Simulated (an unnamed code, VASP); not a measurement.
**Mg16CO in VASP and in the unnamed code**

```
CELL_PARAMETERS angstrom
6.30151 0.00000 0.00000
-3.15075 5.45726 0.00000
0.00000 0.00000 26.35840
ATOMIC_POSITIONS crystal
Mg 0.33333 0.16667 0.15175
Mg 0.33333 0.66667 0.15175
Mg 0.83333 0.16667 0.15175
Mg 0.83333 0.66667 0.15175
Mg 0.16667 0.33333 0.24752
Mg 0.16667 0.83333 0.24752
Mg 0.66667 0.33333 0.24752
Mg 0.66667 0.83333 0.24752
Mg 0.33333 0.16667 0.34218
Mg 0.33333 0.66667 0.34218
Mg 0.83333 0.16667 0.34218
Mg 0.83333 0.66667 0.34218
Mg 0.16667 0.33333 0.44041
Mg 0.16667 0.83333 0.44041
Mg 0.66667 0.33333 0.44041
Mg 0.66667 0.83333 0.44041
O 0.16667 0.33333 0.57699
C 0.16667 0.33333 0.62061
```

Alike in both runs: task single point; functional PBE; dispersion D3(BJ); k mesh 6 × 6 × 1; occupations gaussian, width 0.1 eV; no spin polarisation.

|  | VASP | unnamed code |
| --- | --- | --- |
| version | VASP 6.6.1 | unnamed code |
| potentials or method | VASP PAW PBE potentials, release 64 (Mg, O, C) | scalar-relativistic, plane waves, PAW |
| plane-wave cutoff (eV) | 520 | 420 |
| valence electrons in the cell | 42 | 170 |

VASP gave:

- gap on the k mesh at the Fermi level (eV): none
- rms of the force components (eV/Å): 0.146

**Question.** What did the unnamed code give for the same quantities?

**Answer.** gap on the k mesh at the Fermi level (eV): none; rms of the force components (eV/Å): 0.302.

Atom by atom the forces differ by 0.161 eV/Å (rms over components). A gap of «none» marks a metal or a gap that the smearing closes. One of these differences is far larger than is usual between the two programs; its cause wasn't traced. VASP's potentials hold 42 valence electrons a cell and the unnamed code's 170, so a difference there can come from the potentials and not from the codes.

Noted on VASP's run: the standard files for N, O and F lose accuracy on very short bonds.

Time and hardware:

- unnamed code: 13 s of wall time on 4 threads of an Intel Xeon Platinum 8259CL (Skylake/Cascade Lake), started by `dft run input.yaml --threads 4 --pin off --max-ram 12288MiB --backend cpu --events-out ev --progress --plain --runs-dir out`.

Each time is that of a single run on a shared host, so it is rough. A run may also have computed things that aren't shown. The unnamed code was a development build. These times show the scale of the cost.
